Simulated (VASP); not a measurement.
**YN: single point with PBEsol-based screened hybrid with 25 % exact exchange**

YN:

```
CELL_PARAMETERS angstrom
0.00000 2.43850 2.43850
2.43850 0.00000 2.43850
2.43850 2.43850 0.00000
ATOMIC_POSITIONS crystal
Y 0.00000 0.00000 0.00000
N 0.50000 0.50000 0.50000
```

```
Program                            : VASP 6.6.1
Task                               : single point
Functional                         : PBEsol-based screened hybrid with 25 % exact exchange
Potentials or basis                : VASP PAW PBE potentials, release 64 (Y_sv, N)
Cutoff                             : 520 eV
k mesh                             : 5 × 5 × 5
Occupations                        : fermi-dirac, width 0.05 eV
Spin                               : no spin polarisation
Dipole correction                  : no
Grid for exact exchange (PRECFOCK) : Normal
Share of exact exchange            : 0.25
Further INCAR settings             : ALGO = Normal; EDIFF = 1e-06; NBANDS = 15
Screening parameter                : 0.207 1/Å
```

```json
{
  "Pressure": "-3.0 GPa",
  "Band gap on the k mesh": "1.21 eV (least direct gap 1.72 eV)"
}
```

Levels at points of the mesh, in eV from the valence-band top:
| k point | band 5 | band 6 | band 7 | band 8 | band 9 | band 10 | band 11 | band 12 |
| --- | --- | --- | --- | --- | --- | --- | --- | --- |
| (0.00, 0.00, 0.00) | -14.38 | 0.00 | 0.00 | 0.00 | 4.26 | 4.26 | 4.26 | 5.28 |

It took 11 min on 1 thread of AMD EPYC 7R43 64-Core Processor (Zen 3), on a shared host, peak memory 0.24 GiB.

Caveat: the k points lie up to 0.45 Å⁻¹ apart; the PAW data sets were made with another functional, which shifts forces and pressure a little; an odd mesh through Γ misses points on the zone boundary, where band edges can lie.
